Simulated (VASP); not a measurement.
# HC6 in VASP: a series of runs, part 2 of 2

VASP 6.6.1.

**3. Single point, PBE**

The input, INCAR:

```
  ALGO = Normal
  DIPOL = 0.5 0.5 0.309
  EDIFF = 1E-6
  ENCUT = 520
  GGA = PE
  GGA_COMPAT = False
  IDIPOL = 3
  ISIF = 2
  ISMEAR = 0
  LASPH = True
  LCHARG = True
  LDIPOL = True
  LELF = True
  LREAL = False
  LVACPOTAV = True
  LVHAR = True
  LWAVE = False
  NBANDS = 38
  NELM = 120
  NELMDL = -8
  PREC = Accurate
  SIGMA = 0.1
```

The input, KPOINTS:

```
k-points
0
Gamma
  6 3 1
```

The input, POSCAR:

```
HC6
1.0
    4.9326910638      0.0000000000      0.0000000000
    0.0000000000      8.5222964205      0.0000000000
    0.0000000000      0.0000000000     22.9416055954
C H
12 2
Direct
    0.0000000000      0.0000000000      0.1743557130
    0.5000000000      0.0000000000      0.1743557130
    0.2500000000      0.0000000000      0.2053898368
    0.7500000000      0.0000000000      0.2053898368
    0.2500000000      0.0000000000      0.2674580844
    0.7500000000      0.0000000000      0.2674580844
    0.0000000000      0.0000000000      0.2977124344
    0.5000000000      0.0000000000      0.2977124344
    0.0000000000      0.0000000000      0.3626190265
    0.5000000000      0.0000000000      0.3626190265
    0.2500000000      0.0000000000      0.3897550046
    0.7500000000      0.0000000000      0.3897550046
    0.0318459804      1.0000000000      0.4651638505
    0.2181540196      1.0000000000      0.4651638505
```

Potentials or basis: VASP PAW PBE potentials, release 64 (C, H).

The run is started by

```bash
$ cat potpaw_PBE.64/C/POTCAR potpaw_PBE.64/H/POTCAR > POTCAR
$ mpirun -np 1 vasp_std > vasp.out
```

OUTCAR:

```text
EDIFF = 1E-6
   ENCUT = 520
   GGA = PE
   ISIF = 2
   ISMEAR = 0
   LASPH = True
   LREAL = False
   NELM = 120
   NELMDL = -8
   PREC = Accurate

 ion  position               nearest neighbor table
   1  0.000  0.000  0.174-   3 1.42   4 1.42
   2  0.500  0.000  0.174-   3 1.42   4 1.42
   3  0.250  0.000  0.205-   5 1.42   2 1.42   1 1.42
   4  0.750  0.000  0.205-   6 1.42   2 1.42   1 1.42
   5  0.250  0.000  0.267-   7 1.42   8 1.42   3 1.42
   6  0.750  0.000  0.267-   7 1.42   8 1.42   4 1.42
   7  0.000  0.000  0.298-   5 1.42   6 1.42   9 1.49
   8  0.500  0.000  0.298-   5 1.42   6 1.42  10 1.49
   9  0.000  0.000  0.363-  11 1.38  12 1.38   7 1.49
  10  0.500  0.000  0.363-  11 1.38  12 1.38   8 1.49
  11  0.250  0.000  0.390-   9 1.38  10 1.38
  12  0.750  0.000  0.390-   9 1.38  10 1.38
  13  0.032  0.000  0.465-
  14  0.218  0.000  0.465-

  LATTYP: Found a simple orthorhombic cell.
 ALAT       =     4.9326910638
 B/A-ratio  =     1.7277174488
 C/A-ratio  =     4.6509309622

  Lattice vectors:

 A1 = (   4.9326910638,   0.0000000000,   0.0000000000)
 A2 = (   0.0000000000,   8.5222964205,   0.0000000000)
 A3 = (   0.0000000000,   0.0000000000,  22.9416055954)

Analysis of symmetry for initial positions (statically):
=====================================================================
 Subroutine PRICEL returns:
 Original cell was already a primitive cell.

 Routine SETGRP: Setting up the symmetry group for a
 simple orthorhombic supercell.

 Subroutine GETGRP returns: Found  2 space group operations
 (whereof  2 operations were pure point group operations)
 out of a pool of  8 trial point group operations.

The static configuration has the point symmetry C_1h.

Analysis of symmetry for dynamics (positions and initial velocities):
[... 157 lines left out ...]
 dipolmoment           0.000000      0.000000      0.302077 electrons x Angstroem

 number of electron      50.0000004 magnetization

 dipolmoment           0.000000      0.000000     -0.336702 electrons x Angstroem

 Free energy of the ion-electron system (eV)
  ---------------------------------------------------
  ext. energy  EPLUGINS =         0.00000000
  ---------------------------------------------------
  free energy    TOTEN  =      -104.82133590 eV

  energy without entropy =     -104.74591982  energy(sigma->0) =     -104.78362786

 E-fermi :  -4.2791     XC(G=0):  -1.9579

 val. band max:       -4.2993152986   @ k =   0.5000   0.3333   0.0000
 cond. band min:      -4.2565503431   @ k =   0.5000   0.0000   0.0000
 fundamental gap:      0.0427649555
 Fermi energy:        -4.2790769797

 k-point     1 :       0.0000    0.0000    0.0000
  band No.  band energies     occupation
      1     -23.1086      2.00000
      2     -21.4708      2.00000
      3     -19.0994      2.00000
      4     -18.9563      2.00000
      5     -18.8859      2.00000
      6     -17.3983      2.00000
[... 309 lines left out ...]
     36       2.2135      0.00000
     37       2.2526      0.00000
 [bands above 37 left out]

------------------------ aborting loop because EDIFF is reached ----------------------------------------

  FORCE on cell =-STRESS in cart. coord.  units (eV):
  Direction    XX          YY          ZZ          XY          YZ          ZX
  --------------------------------------------------------------------------------------
  -------------------------------------------------------------------------------------
  Total       -1.1614048     -0.0619432     -1.2380013      0.0000000      0.0000000     -2.3825733
  in kB       -1.9294336     -0.1029058     -2.0566829      0.0000000      0.0000000     -3.9581522
  external PRESSURE =      -1.3630074 kB  Pullay stress =       0.0000000 kB

 VOLUME and BASIS-vectors are now :
 -----------------------------------------------------------------------------
  energy-cutoff  :      520.00
  volume of cell :      964.42
      direct lattice vectors                 reciprocal lattice vectors
     4.932691064  0.000000000  0.000000000     0.202729096  0.000000000  0.000000000
     0.000000000  8.522296421  0.000000000     0.000000000  0.117339265  0.000000000
     0.000000000  0.000000000 22.941605595     0.000000000  0.000000000  0.043588928

 POSITION                                       TOTAL-FORCE (eV/Angst)
 -----------------------------------------------------------------------------------
      0.00000      0.00000      4.00000        -0.117152      0.000000      1.640107
      2.46635      0.00000      4.00000         0.117843      0.000000      1.588575
      1.23317      0.00000      4.71197         0.057345      0.000000     -3.104603
      3.69952      0.00000      4.71197        -0.059264      0.000000     -2.899414
      1.23317      0.00000      6.13592         0.134597      0.000000      1.094409
      3.69952      0.00000      6.13592        -0.114820      0.000000      1.308551
      0.00000      0.00000      6.83000         0.232747      0.000000      0.615216
      2.46635      0.00000      6.83000        -0.172351      0.000000      0.324703
      0.00000      0.00000      8.31906        -0.165387      0.000000     -0.089700
      2.46635      0.00000      8.31906         0.289768      0.000000     -0.678620
      1.23317      0.00000      8.94161         0.491675      0.000000     -0.132455
      3.69952      0.00000      8.94161         0.534795      0.000000      1.682004
      0.15709      0.00000     10.67161         0.278667      0.000000     -0.026176
      1.07609      0.00000     10.67161        -1.508462      0.000000     -1.322599
 -----------------------------------------------------------------------------------
    total drift:                               -0.000016      0.000000      0.000302

  FREE ENERGIE OF THE ION-ELECTRON SYSTEM (eV)
  ---------------------------------------------------
  free  energy   TOTEN  =      -104.8213358957 eV

  energy  without entropy=     -104.7459198169  energy(sigma->0) =     -104.78362786

 vacuum level on the upper side and lower side of the slab         0.526         1.976
```

Wall time 16 min (1 thread of Oxide Virtual Turin-like, shared host); peak memory 0.95 GiB.

What came out:

| Quantity | Value |
| --- | --- |
| Free energy | -104.8213 eV |
| Largest force | 3.105 eV/Å |
| Band gap on the k mesh | 0.04 eV |

Forces in eV/Å, atoms in the order of the input:
```
C   -0.117  0.000  1.640
C    0.118  0.000  1.589
C    0.057  0.000 -3.105
C   -0.059  0.000 -2.899
C    0.135  0.000  1.094
C   -0.115  0.000  1.309
C    0.233  0.000  0.615
C   -0.172  0.000  0.325
C   -0.165  0.000 -0.090
C    0.290  0.000 -0.679
C    0.492  0.000 -0.132
C    0.535  0.000  1.682
H    0.279  0.000 -0.026
H   -1.508  0.000 -1.323
```

**4. Single point, PBE**

The input, INCAR:

```
SYSTEM = HC6
PREC = Accurate ; ENCUT = 520
EDIFF = 1E-6 ; ISMEAR = 0
SIGMA = 0.1 ; LREAL = .FALSE.
LASPH = .TRUE. ; NELM = 120
ALGO = Normal ; ISIF = 2
LWAVE = .FALSE. ; LCHARG = .FALSE.
LDIPOL = .TRUE. ; IDIPOL = 3
DIPOL = 0.5 0.5 0.314 ; GGA = PE
NBANDS = 38 ; GGA_COMPAT = .FALSE.
NELMDL = -8
```

The input, KPOINTS:

```
Automatic mesh
0
G
  6 3 1
  0 0 0
```

POSCAR: that of step 3 with these lines changed.

```diff
@@ -20,3 +20,3 @@
     0.7500000000      0.0000000000      0.3897550046
-    0.0318459804      1.0000000000      0.4651638505
-    0.2181540196      1.0000000000      0.4651638505
+    0.0318459804      1.0000000000      0.5030862181
+    0.2181540196      1.0000000000      0.5030862181
```

The run is started by

```bash
$ cat potpaw_PBE.64/C/POTCAR potpaw_PBE.64/H/POTCAR > POTCAR
$ mpirun -np 1 vasp_std > vasp.out
```

Wall time 16 min (1 thread of Oxide Virtual Turin-like, shared host); peak memory 0.91 GiB.

Results (log left out):

```
Free energy            : -104.3406 eV
Largest force          : 3.332 eV/Å
Band gap on the k mesh : 0.06 eV
```

Forces in eV/Å, atoms in the order of the input:
```
C   -0.029  0.000  1.673
C    0.028  0.000  1.635
C    0.020  0.000 -3.250
C   -0.022  0.000 -3.201
C    0.078  0.000  1.480
C   -0.077  0.000  1.512
C    0.048  0.000  0.122
C   -0.040  0.000 -0.010
C   -0.014  0.000  0.424
C    0.024  0.000 -0.402
C    0.358  0.000 -0.201
C   -0.258  0.000  0.344
H    3.214  0.000 -0.014
H   -3.330  0.000 -0.113
```

Levels at points of the mesh, in eV from the valence-band top:
| k point | band 22 | band 23 | band 24 | band 25 | band 26 | band 27 | band 28 | band 29 |
| --- | --- | --- | --- | --- | --- | --- | --- | --- |
| (0.00, 0.00, 0.00) | -1.97 | -0.49 | -0.24 | -0.22 | 0.58 | 0.75 | 1.03 | 2.42 |
| (0.50, 0.00, 0.00) | -1.59 | -1.56 | -0.08 | 0.00 | 0.06 | 0.13 | 3.02 | 3.06 |

**5. The runs side by side**

```csv
cell,gap on the mesh (eV),largest force (eV/Å)
"as given, atomic positions A",0.09,4.89
"as given, atomic positions B",0.04,3.11
"as given, atomic positions C",0.06,3.33
```

Alike in all rows: task single point; level PBE; potentials or basis VASP PAW PBE potentials, release 64 (C, H); no spin polarisation; k mesh 6 × 3 × 1; cutoff (eV) 520; smearing gaussian 0.1 eV.

Total energies depend on the potentials used, so only differences within one code and one set of settings carry meaning.
